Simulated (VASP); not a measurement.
# Ti (Fm-3m) in VASP: notebook, part 2 of 2

VASP 6.6.1.

### Step 3. Single point, r2SCAN

This run uses another cell than the first one, of 12.54 Å³/atom.

POSCAR reads:

```
Ti
1.0
    0.0000000000      1.8438584170      1.8438584170
    1.8438584170      0.0000000000      1.8438584170
    1.8438584170      1.8438584170      0.0000000000
Ti
1
Direct
    0.0000000000      0.0000000000      0.0000000000
```

INCAR.step1 reads:

```
SYSTEM = Ti
PREC = Accurate ; ENCUT = 520
ISMEAR = 0 ; SIGMA = 0.1
LREAL = .False. ; LASPH = .True.
NELM = 80 ; NBANDS = 12
GGA = PE ; ALGO = Normal
EDIFF = 1E-4 ; LWAVE = .True.
LCHARG = .False.
```

INCAR.step2 reads:

```
SYSTEM = Ti
PREC = Accurate ; ENCUT = 520
EDIFF = 1E-6 ; ISMEAR = 0
SIGMA = 0.1 ; LREAL = .False.
LASPH = .True. ; NELM = 80
ALGO = Normal ; ISIF = 2
LWAVE = .False. ; LCHARG = .False.
METAGGA = R2SCAN ; LMIXTAU = .True.
NBANDS = 12 ; ISTART = 1
```

KPOINTS reads:

```
Automatic mesh
0
Gamma
  20 20 20
  0 0 0
```

Potentials or basis: VASP PAW PBE potentials, release 64 (Ti_sv).

Started as:

```console
cat potpaw_PBE.64/Ti_sv/POTCAR > POTCAR
cp INCAR.step1 INCAR
mpirun -np 1 vasp_std > vasp.out
cp INCAR.step2 INCAR
mpirun -np 1 vasp_std > vasp.out
```

OUTCAR:

```text
SYSTEM = Ti
   PREC = Accurate
   ENCUT = 520
   EDIFF = 1E-6
   ISMEAR = 0
   LREAL = .False.
   LASPH = .True.
   NELM = 80
   ISIF = 2
   METAGGA = R2SCAN
   ISTART = 1

 ion  position               nearest neighbor table
   1  0.000  0.000  0.000-

  LATTYP: Found a face centered cubic cell.
 ALAT       =     3.6877168340

  Lattice vectors:

 A1 = (   0.0000000000,   1.8438584170,   1.8438584170)
 A2 = (   1.8438584170,   0.0000000000,   1.8438584170)
 A3 = (   1.8438584170,   1.8438584170,   0.0000000000)

Analysis of symmetry for initial positions (statically):
=====================================================================
 Subroutine PRICEL returns:
 Original cell was already a primitive cell.

 Routine SETGRP: Setting up the symmetry group for a
 face centered cubic supercell.

 Subroutine GETGRP returns: Found 48 space group operations
 (whereof 48 operations were pure point group operations)
 out of a pool of 48 trial point group operations.

The static configuration has the point symmetry O_h .

Analysis of symmetry for dynamics (positions and initial velocities):
=====================================================================
 Subroutine PRICEL returns:
 Original cell was already a primitive cell.

 Routine SETGRP: Setting up the symmetry group for a
 face centered cubic supercell.

 Subroutine GETGRP returns: Found 48 space group operations
 (whereof 48 operations were pure point group operations)
 out of a pool of 48 trial point group operations.

The dynamic configuration has the point symmetry O_h .

 Subroutine INISYM returns: Found 48 space group operations
 (whereof 48 operations are pure point group operations),
 and found     1 'primitive' translations

----------------------------------------------------------------------------------------

                                     Primitive cell

  volume of cell :      12.5376

  direct lattice vectors                    reciprocal lattice vectors
     0.000000000  1.843858417  1.843858417    -0.271170495  0.271170495  0.271170495
[... 113 lines left out ...]
   LEPSILON=     F    determine dielectric tensor
   LRPA    =     F    only Hartree local field effects (RPA)
 non-spin polarized calculation
 Gauss-broadening in eV      SIGMA  =   0.10
  energy-cutoff  :      520.00
  volume of cell :       12.54
 maximum number of plane-waves:       345
   NGX =  9   NGY =  9   NGZ =  9

 number of electron      11.9999999 magnetization

 Free energy of the ion-electron system (eV)
  ---------------------------------------------------
  ext. energy  EPLUGINS =         0.00000000
  ---------------------------------------------------
  free energy    TOTEN  =       -12.13679707 eV

  energy without entropy =      -12.13166916  energy(sigma->0) =      -12.13423312

 E-fermi :  12.2377     XC(G=0): -14.1932

 val. band max:       12.2358487138   @ k =   0.2000   0.1000   0.0000
 cond. band min:      12.2445796188   @ k =   0.2000   0.1500   0.0500
 fundamental gap:      0.0087309049
 Fermi energy:        12.2377079892

 k-point     1 :       0.0000    0.0000    0.0000
  band No.  band energies     occupation
      1     -46.4104      2.00000
      2     -20.5458      2.00000
      3     -20.5458      2.00000
      4     -20.5458      2.00000
      5       5.3397      2.00000
      6      13.3598      0.00000
      7      13.3598      0.00000
      8      13.3598      0.00000
      9      16.0474      0.00000
     10      16.0474      0.00000
     11      29.8005      0.00000
     12      36.5054      0.00000
[... 331 lines left out ...]
 k-point    24 :      -0.3500    0.0500    0.0000
  band No.  band energies     occupation
      1     -46.0285      2.00000
      2     -22.1375      2.00000
      3     -20.7832      2.00000
      4     -20.7196      2.00000
      5       8.6838      2.00000
      6      12.7744      0.00000
      7      13.3295      0.00000
      8      13.4451      0.00000
      9      16.7967      0.00000
     10      17.4548      0.00000
     11      26.7265      0.00000
     12      30.2341      0.00000

 [... further k-points ...]

------------------------ aborting loop because EDIFF is reached ----------------------------------------

  FORCE on cell =-STRESS in cart. coord.  units (eV):
  Direction    XX          YY          ZZ          XY          YZ          ZX
  --------------------------------------------------------------------------------------
  -------------------------------------------------------------------------------------
  Total        4.7803480      4.7803480      4.7803480     -0.0000000     -0.0000000      0.0000000
  in kB      610.8820907    610.8820907    610.8820907     -0.0000000     -0.0000000      0.0000000
  external PRESSURE =     610.8820907 kB  Pullay stress =       0.0000000 kB

 VOLUME and BASIS-vectors are now :
 -----------------------------------------------------------------------------
  energy-cutoff  :      520.00
  volume of cell :       12.54
      direct lattice vectors                 reciprocal lattice vectors
     0.000000000  1.843858417  1.843858417    -0.271170495  0.271170495  0.271170495
     1.843858417  0.000000000  1.843858417     0.271170495 -0.271170495  0.271170495
     1.843858417  1.843858417  0.000000000     0.271170495  0.271170495 -0.271170495

 POSITION                                       TOTAL-FORCE (eV/Angst)
 -----------------------------------------------------------------------------------
      0.00000      0.00000      0.00000         0.000000      0.000000      0.000000
 -----------------------------------------------------------------------------------
    total drift:                                0.000000      0.000000      0.000000

  FREE ENERGIE OF THE ION-ELECTRON SYSTEM (eV)
  ---------------------------------------------------
  free  energy   TOTEN  =       -12.1367970699 eV

  energy  without entropy=      -12.1316691628  energy(sigma->0) =      -12.13423312
```

OUTCAR.step1:

```text
SYSTEM = Ti
   PREC = Accurate
   ENCUT = 520
   ISMEAR = 0
   LREAL = .False.
   LASPH = .True.
   NELM = 80
[... 576 lines left out ...]
 -----------------------------------------------------------------------------------
      0.00000      0.00000      0.00000         0.000000      0.000000      0.000000
 -----------------------------------------------------------------------------------
    total drift:                                0.000000     -0.000000      0.000000

  FREE ENERGIE OF THE ION-ELECTRON SYSTEM (eV)
  ---------------------------------------------------
  free  energy   TOTEN  =        -7.0787762325 eV

  energy  without entropy=       -7.0732340931  energy(sigma->0) =       -7.07600516
```

OSZICAR.step1:

```text
N       E                     dE             d eps       ncg     rms          rms(c)
DAV:   1     0.839331741891E+02    0.83933E+02   -0.65574E+03  6196   0.130E+03
DAV:   2    -0.384609372811E+01   -0.87779E+02   -0.84953E+02  6248   0.299E+02
DAV:   3    -0.741874787024E+01   -0.35727E+01   -0.35330E+01  7896   0.617E+01
DAV:   4    -0.750961109533E+01   -0.90863E-01   -0.90796E-01  6880   0.851E+00
DAV:   5    -0.751182909937E+01   -0.22180E-02   -0.22180E-02  7268   0.114E+00    0.125E+01
DAV:   6    -0.702838520958E+01    0.48344E+00   -0.10511E+00  6740   0.163E+01    0.454E+00
DAV:   7    -0.704933004674E+01   -0.20945E-01   -0.12533E-01  7648   0.477E+00    0.187E+00
DAV:   8    -0.707846859578E+01   -0.29139E-01   -0.72529E-02  6424   0.277E+00    0.114E-01
DAV:   9    -0.707858696421E+01   -0.11837E-03   -0.64981E-03  7068   0.718E-01    0.144E-01
DAV:  10    -0.707880804970E+01   -0.22109E-03   -0.64896E-04  6404   0.255E-01    0.357E-02
DAV:  11    -0.707877623250E+01    0.31817E-04   -0.38765E-05  4260   0.958E-02
   1 F= -.70787762E+01 E0= -.70760052E+01  d E =-.554214E-02
```

Run time: 1.8 min. Hardware: 1 thread of Intel Xeon 6975P-C (Granite Rapids), shared host; peak memory 0.15 GiB.

Results:

```yaml
Free_energy: -12.1368 eV
Pressure: 61.1 GPa
Band_gap_on_the_k_mesh: zero (bands 6 and 7 overlap by 1.65 eV)
```

Caveat: the cell stands under pressure; the PAW data sets were made with another functional, which shifts forces and pressure a little.

### Step 4. Single point, r2SCAN

This run uses another cell than the first one, of 16.92 Å³/atom.

POSCAR reads:

```
Ti
1.0
    0.0000000000      2.0376754304      2.0376754304
    2.0376754304      0.0000000000      2.0376754304
    2.0376754304      2.0376754304      0.0000000000
Ti
1
Direct
    0.0000000000      0.0000000000      0.0000000000
```

INCAR.step1 reads:

```
  PREC = Accurate
  ENCUT = 520
  ISMEAR = 0
  SIGMA = 0.1
  LREAL = False
  LASPH = True
  NELM = 100
  NBANDS = 12
  GGA = PE
  ALGO = Normal
  EDIFF = 1E-4
  LWAVE = True
  LCHARG = False
```

INCAR.step2 reads:

```
  PREC = Accurate
  ENCUT = 520
  EDIFF = 1E-6
  ISMEAR = 0
  SIGMA = 0.1
  LREAL = False
  LASPH = True
  NELM = 100
  ALGO = Normal
  ISIF = 2
  LWAVE = False
  LCHARG = False
  METAGGA = R2SCAN
  LMIXTAU = True
  NBANDS = 12
  ISTART = 1
```

KPOINTS reads:

```
Automatic mesh
0
Gamma
  18 18 18
```

Started as:

```console
cat potpaw_PBE.64/Ti_sv/POTCAR > POTCAR
cp INCAR.step1 INCAR
mpirun -np 1 vasp_std > vasp.out
cp INCAR.step2 INCAR
mpirun -np 1 vasp_std > vasp.out
```

Wall time 1.8 min (1 thread of Intel Xeon 6975P-C (Granite Rapids), shared host); peak memory 0.17 GiB.

The run converged. Its results:

```yaml
Free_energy: -12.8781 eV
Pressure: 3.4 GPa
Band_gap_on_the_k_mesh: zero (bands 6 and 7 overlap by 1.46 eV)
```

Levels at points of the mesh, in eV from the Fermi level:
| k point | band 2 | band 3 | band 4 | band 5 | band 6 | band 7 | band 8 | band 9 | band 10 | band 11 |
| --- | --- | --- | --- | --- | --- | --- | --- | --- | --- | --- |
| (0.00, 0.00, 0.00) | -33.77 | -33.77 | -33.77 | -6.53 | 1.02 | 1.02 | 1.02 | 2.88 | 2.88 | 15.92 |
| (0.50, 0.00, 0.00) | -34.53 | -33.86 | -33.86 | -2.77 | 0.52 | 0.94 | 0.94 | 3.95 | 3.95 | 8.87 |
| (0.50, 0.50, 0.00) | -34.48 | -34.03 | -34.03 | -2.75 | -1.85 | 2.94 | 4.01 | 4.20 | 4.20 | 11.34 |

Caveat: the cell stands under pressure; the PAW data sets were made with another functional, which shifts forces and pressure a little.

### Step 5. Single point, r2SCAN

This run uses another cell than the first one, of 17.86 Å³/atom.

POSCAR reads:

```
Ti
1.0
    0.0000000000      2.0747605188      2.0747605188
    2.0747605188      0.0000000000      2.0747605188
    2.0747605188      2.0747605188      0.0000000000
Ti
1
Direct
    0.0000000000      0.0000000000      0.0000000000
```

INCAR.step1 reads:

```
SYSTEM = Ti
PREC = Accurate ; ENCUT = 520
ISMEAR = 0 ; SIGMA = 0.1
LREAL = .False. ; LASPH = .True.
NELM = 100 ; NBANDS = 12
GGA = PE ; ALGO = Normal
EDIFF = 1E-4 ; LWAVE = .True.
LCHARG = .False.
```

INCAR.step2 reads:

```
SYSTEM = Ti
PREC = Accurate ; ENCUT = 520
EDIFF = 1E-6 ; ISMEAR = 0
SIGMA = 0.1 ; LREAL = .False.
LASPH = .True. ; NELM = 100
ALGO = Normal ; ISIF = 2
LWAVE = .False. ; LCHARG = .True.
METAGGA = R2SCAN ; LMIXTAU = .True.
LELF = .True. ; LVHAR = .True.
NBANDS = 12 ; ISTART = 1
```

KPOINTS reads:

```
Automatic mesh
0
Gamma
  18 18 18
  0 0 0
```

Started as:

```console
cat potpaw_PBE.64/Ti_sv/POTCAR > POTCAR
cp INCAR.step1 INCAR
mpirun -np 1 vasp_std > vasp.out
cp INCAR.step2 INCAR
mpirun -np 1 vasp_std > vasp.out
```

Run time: 1.9 min. Hardware: 1 thread of Intel Xeon 6975P-C (Granite Rapids), shared host; peak memory 0.17 GiB.

The run converged. Its results:

* Free energy: -12.8803 eV
* Pressure: -2.6 GPa
* Band gap on the k mesh: zero (bands 6 and 7 overlap by 1.39 eV)

Levels at points of the mesh, in eV from the Fermi level:
```csv
k point,band 4,band 5,band 6,band 7,band 8,band 9
"(0.00, 0.00, 0.00)",-33.94,-6.40,0.98,0.98,0.98,2.72
"(0.50, 0.00, 0.00)",-34.02,-2.64,0.39,0.92,0.92,3.71
"(0.50, 0.50, 0.00)",-34.16,-2.54,-1.69,2.69,3.77,3.93
```

Caveat: the PAW data sets were made with another functional, which shifts forces and pressure a little.

### Step 6. Summary

```tsv
cell	k mesh	gap on the mesh (eV)	pressure (GPa)
a = 2.845 Å, angles 60.0°, 1 atom	18 × 18 × 18	none	8.5
a = 2.608 Å, angles 60.0°, 1 atom	20 × 20 × 20	none	61.1
a = 2.882 Å, angles 60.0°, 1 atom	18 × 18 × 18	none	3.4
a = 2.934 Å, angles 60.0°, 1 atom	18 × 18 × 18	none	-2.6
```

Alike in all rows: task single point; level r2SCAN; potentials or basis VASP PAW PBE potentials, release 64 (Ti_sv); no spin polarisation; cutoff (eV) 520; smearing gaussian 0.1 eV.

Caveats: the PAW data sets were made with another functional, which shifts forces and pressure a little; the cell stands under pressure (at least some runs).

Absolute energies hang on the potentials; compare differences alone.
